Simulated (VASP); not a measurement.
CdTe, 4 atoms in the cell. The cell holds a slab with vacuum, 4 atoms: a = 4.680 Å, b = 4.680 Å, c = 18.560 Å, α = 90.00°, β = 90.00°, γ = 120.00°.  This cell differs from its parent crystal: layers slid over each other.

- Program: VASP 6.6.1
- Task: single point
- Functional: PBE
- Dispersion: D3(BJ)
- Potentials or basis: VASP PAW PBE potentials, release 64 (Cd, Te)
- Cutoff: 400 eV
- k mesh: 6 × 6 × 1
- Occupations: gaussian, width 0.05 eV
- Spin: no spin polarisation
- Dipole correction: yes
- Further INCAR settings: ALGO = Normal; EDIFF = 1e-06; NBANDS = 26; NELMDL = -8

Potentials or basis: VASP PAW PBE potentials, release 64 (Cd, Te).

Run with:

```bash
$ cat potpaw_PBE.64/Cd/POTCAR potpaw_PBE.64/Te/POTCAR > POTCAR
$ mpirun -np 1 vasp_std > vasp.out
```

Hardware: 1 thread of Intel(R) Xeon(R) Processor (Emerald Rapids), with other jobs on the host.

Q: Estimate the wall time of this run.

A: Run time: 3.7 min on 1 thread of Intel(R) Xeon(R) Processor (Emerald Rapids) (shared host), peak memory 0.38 GiB. Counts: scf iterations 25, k points 13.
